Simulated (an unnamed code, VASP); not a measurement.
# One calculation of Ni, two programs

INCAR

```
PREC = Accurate
ENCUT = 600
EDIFF = 1E-7
ISMEAR = -1
SIGMA = 0.05
LREAL = F
LASPH = T
NELM = 150
ALGO = Normal
ISIF = 3
LWAVE = F
LCHARG = F
ISPIN = 2
MAGMOM = 0.8 0.8 0.8 0.8
LORBIT = 11
LMAXMIX = 4
GGA = RE
IBRION = 2
NSW = 80
EDIFFG = -0.01
```

Contents of KPOINTS:

```
regular mesh
0
Gamma
  14 14 4
```

POSCAR

```
Ni
1.0
    2.4917559660      0.0000000000      0.0000000000
   -1.2458779830      2.1579239666      0.0000000000
    0.0000000000      0.0000000000      8.1380749850
Ni
4
Direct
    0.0000000000      0.0000000000      0.0000000000
    0.0000000000      0.0000000000      0.5000000000
    0.3333333333      0.6666666667      0.2500000000
    0.6666666667      0.3333333333      0.7500000000
```

Input for the unnamed code:

```yaml
crystal:
  lattice:
    - [2.491755966, 0.0, 0.0]
    - [-1.245877983, 2.1579239666, 0.0]
    - [0.0, 0.0, 8.138074985]
  atoms:
    - { symbol: Ni, position: [0.0, 0.0, 0.0], spin: 0.8 }
    - { symbol: Ni, position: [0.0, 0.0, 0.5], spin: 0.8 }
    - { symbol: Ni, position: [0.3333333333, 0.6666666667, 0.25], spin: 0.8 }
    - { symbol: Ni, position: [0.6666666667, 0.3333333333, 0.75], spin: 0.8 }
hamiltonian:
  xc: revpbe
  pseudopotentials:
    kind: paw
    paw:
      Ni: "pseudopotentials/Ni.paw"
basis:
  ecutwfc: 420
  fft_grid_basis: typed
kpoints:
  mp_grid: { grid: [14, 14, 4], shift: [0, 0, 0] }
magnetization:
  spin_polarized: true
scf:
  occupations: { method: fermi_dirac, width: 0.05 }
relax:
  max_steps: 60
  f_tol: 0.01
  cell: {}
```

Alike in both runs: task relaxation of cell and atoms; functional revPBE; k mesh 14 × 14 × 4; occupations fermi-dirac, width 0.05 eV; collinear spin.

|  | VASP | unnamed code |
| --- | --- | --- |
| version | VASP 6.6.1 | unnamed code |
| potentials or method | VASP PAW PBE potentials, release 64 (Ni) | plane waves (420 eV) with PAW, scalar-relativistic |
| plane-wave cutoff (eV) | 600 | 420 |
| valence electrons in the cell | 40 | 72 |

The unnamed code gave:

* net moment per atom (μB): 0.67
* size of the moment on the site where the two differ most (μB): 0.71
* relaxed volume (Å³/atom): 11.15
* relaxed length of the cell vector where the two differ most in proportion (Å): 2.506

Q: Which values does VASP return?

A: net moment per atom (μB): 0.64; size of the moment on the site where the two differ most (μB): 0.65; relaxed volume (Å³/atom): 11.15; relaxed length of the cell vector where the two differ most in proportion (Å): 2.506.

VASP's potentials were made for PBE, not for revPBE. Site moments also hang on the region over which each program counts them. VASP's potentials hold 40 valence electrons a cell and the unnamed code's 72, so a difference there can come from the potentials and not from the codes.
